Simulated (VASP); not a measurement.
GaSb: single point with PBE+D3(BJ)

The system is GaSb, a slab with vacuum.

```
Ga Sb
1.0
     4.34917    0.00000    0.00000
    -2.17458    3.76649    0.00000
     0.00000    0.00000   18.91029
Ga Sb
2 2
Direct
  0.33333 0.66667 0.28420
  0.66667 0.50000 0.46810
  0.66667 0.33333 0.23797
  0.33333 0.83333 0.42761
```

This cell differs from its parent crystal: layers slid over each other, then relaxed in part.

| Property | Result |
| --- | --- |
| Program | VASP 6.6.1 |
| Task | single point |
| Functional | PBE |
| Dispersion | D3(BJ) |
| Potentials or basis | VASP PAW PBE potentials, release 64 (Ga_d, Sb) |
| Cutoff | 400 eV |
| k mesh | 6 × 6 × 1 |
| Occupations | gaussian, width 0.05 eV |
| Spin | no spin polarisation |
| Dipole correction | yes |
| Further INCAR settings | ALGO = Normal; EDIFF = 1e-06; NBANDS = 26; NELMDL = -8 |

The largest force is 0.166 eV/Å and the band gap on the k mesh is zero (bands 18 and 19 overlap by 0.17 eV). The dispersion energy per atom is -0.223 eV.

Forces on the atoms (eV/Å):
```
Ga   0.104 -0.035  0.013
Ga  -0.040  0.124  0.016
Sb  -0.076  0.075 -0.015
Sb   0.011 -0.165 -0.014
```

Levels at points of the mesh, in eV from the Fermi level:
```
           k point  band 16  band 17  band 18  band 19  band 20  band 21
(0.00, 0.00, 0.00)    -0.98    -0.05     0.05     0.29     1.00     1.92
(0.50, 0.00, 0.00)    -2.26    -1.29    -0.54     0.08     1.40     1.63
(0.00, 0.50, 0.00)    -2.28    -1.25    -0.97     0.44     1.27     1.75
(0.50, 0.50, 0.00)    -2.32    -1.25    -0.40    -0.12     1.38     1.87
```

It used 150 s of CPU time on 1 thread of Intel(R) Xeon(R) Processor (Emerald Rapids) (shared host).

Caveat: the cell differs from its parent crystal (layers slid over each other, then relaxed in part); spin-orbit coupling is left out, which moves the levels of the heavy elements.
